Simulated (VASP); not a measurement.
Input of a VASP 6.6.1 run:

The input INCAR:

```
PREC = Accurate ; ENCUT = 520
EDIFF = 1E-6 ; ISMEAR = 0
SIGMA = 0.1 ; LREAL = F
LASPH = T ; NELM = 120
ALGO = Normal ; ISIF = 2
LWAVE = F ; LCHARG = F
LDIPOL = T ; IDIPOL = 3
DIPOL = 0.5 0.5 0.500 ; GGA = CA
NBANDS = 11 ; GGA_COMPAT = F
NELMDL = -8
```

File KPOINTS:

```
Automatic mesh
0
Gamma
  21 21 1
```

File POSCAR:

```
C
1.0
    2.3260000000      0.0000000000      0.0000000000
   -1.1630000000      2.0143750892      0.0000000000
    0.0000000000      0.0000000000     28.0000000000
C
2
Direct
    0.3333333333      0.6666666667      0.5178571429
    0.6666666667      0.3333333333      0.4821428571
```

Potentials or basis: VASP PAW LDA potentials, release 64 (C).

Launch:

```sh
$ cat potpaw_LDA.64/C/POTCAR > POTCAR
$ mpirun -np 1 vasp_std > vasp.out
```

(1) What does it give for the band gap on the k mesh?

(2) What does it give for the largest force?

Answers

(1) zero (bands 4 and 5 overlap by 3.82 eV).

(2) 6.867 eV/Å.

The LDA single point behind this (2 atoms in its input) took 2.2 min (wall time) on one MPI rank of Intel Xeon (Emerald Rapids). The host was shared with other jobs.
